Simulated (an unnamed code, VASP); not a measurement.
# Two plane-wave programs on TlCr2

The input INCAR:

```
PREC = Accurate
ENCUT = 530
EDIFF = 1E-6
ISMEAR = 0
SIGMA = 0.1
LREAL = F
LASPH = T
NELM = 300
ALGO = All
ISIF = 2
LWAVE = F
LCHARG = F
ISPIN = 2
MAGMOM = 3 3 3 3 0 0
LORBIT = 11
LMAXMIX = 4
GGA = PE
NBANDS = 50
GGA_COMPAT = F
ISEARCH = 1
KPAR = 4
```

Contents of KPOINTS:

```
regular mesh
0
Gamma
  4 4 4
```

POSCAR

```
TlCr2
1.0
    0.0000000000      3.7561505886      3.7561505886
    3.7561505886      0.0000000000      3.7561505886
    3.7561505886      3.7561505886      0.0000000000
Cr Tl
4 2
Direct
    0.6250000000      0.6250000000      0.6250000000
    0.1250000000      0.6250000000      0.6250000000
    0.6250000000      0.6250000000      0.1250000000
    0.6250000000      0.1250000000      0.6250000000
    0.0000000000      0.0000000000      0.0000000000
    0.2500000000      0.2500000000      0.2500000000
```

Input for the unnamed code:

```yaml
crystal:
  lattice:
    - [0.0, 3.7561505886, 3.7561505886]
    - [3.7561505886, 0.0, 3.7561505886]
    - [3.7561505886, 3.7561505886, 0.0]
  atoms:
    - { symbol: Cr, position: [0.625, 0.625, 0.625], spin: 3.0 }
    - { symbol: Cr, position: [0.125, 0.625, 0.625], spin: 3.0 }
    - { symbol: Cr, position: [0.625, 0.625, 0.125], spin: 3.0 }
    - { symbol: Cr, position: [0.625, 0.125, 0.625], spin: 3.0 }
    - { symbol: Tl, position: [0.0, 0.0, 0.0] }
    - { symbol: Tl, position: [0.25, 0.25, 0.25] }
basis:
  ecutwfc: 420
kpoints:
  mp_grid: { grid: [4, 4, 4] }
hamiltonian:
  xc: pbe
scf:
  occupations: { method: gaussian, width: 0.1 }
  lower_state_search: "off"
output:
  forces: true
  stress: true
  eigenvalues: true
  populations: true
magnetization:
  spin_polarized: true
```

Alike in both runs: task single point; functional PBE; k mesh 4 × 4 × 4; occupations gaussian, width 0.1 eV; collinear spin.

|  | VASP | unnamed code |
| --- | --- | --- |
| version | VASP 6.6.1 | unnamed code |
| potentials or method | VASP PAW PBE potentials, release 64 (Cr_pv, Tl_d) | scalar-relativistic, plane waves, PAW |
| plane-wave cutoff (eV) | 530 | 420 |
| valence electrons in the cell | 74 | 82 |

The unnamed code gave:

- gap on the k mesh at the Fermi level (eV): none
- pressure (GPa): -14.5
- net moment per atom (μB): 0.15
- size of the moment on the site where the two differ most (μB): 0.22

**Question.** Which values does VASP return?

**Answer.** gap on the k mesh at the Fermi level (eV): none; pressure (GPa): -14.5; net moment per atom (μB): 0.16; size of the moment on the site where the two differ most (μB): 0.23.

Site moments also hang on the region over which each program counts them. A gap of «none» marks a metal or a gap that the smearing closes. VASP's potentials hold 74 valence electrons a cell and the unnamed code's 82, so a difference there can come from the potentials and not from the codes. The unnamed code's warnings: seeded moment not kept.

The k mesh is coarse, so the values compare programs but aren't converged. Spin-orbit coupling is off throughout.

Time and hardware:

- unnamed code: 65 s of wall time on 1 thread of an Arm Neoverse V1, started by `dft run input.yaml --threads 1 --pin off --max-ram 2560MiB --backend cpu --events-out ev --progress --plain --runs-dir out`.

Each run was timed once on a shared host, so it is rough. A run may also have computed things that aren't shown. The unnamed code was a development build.
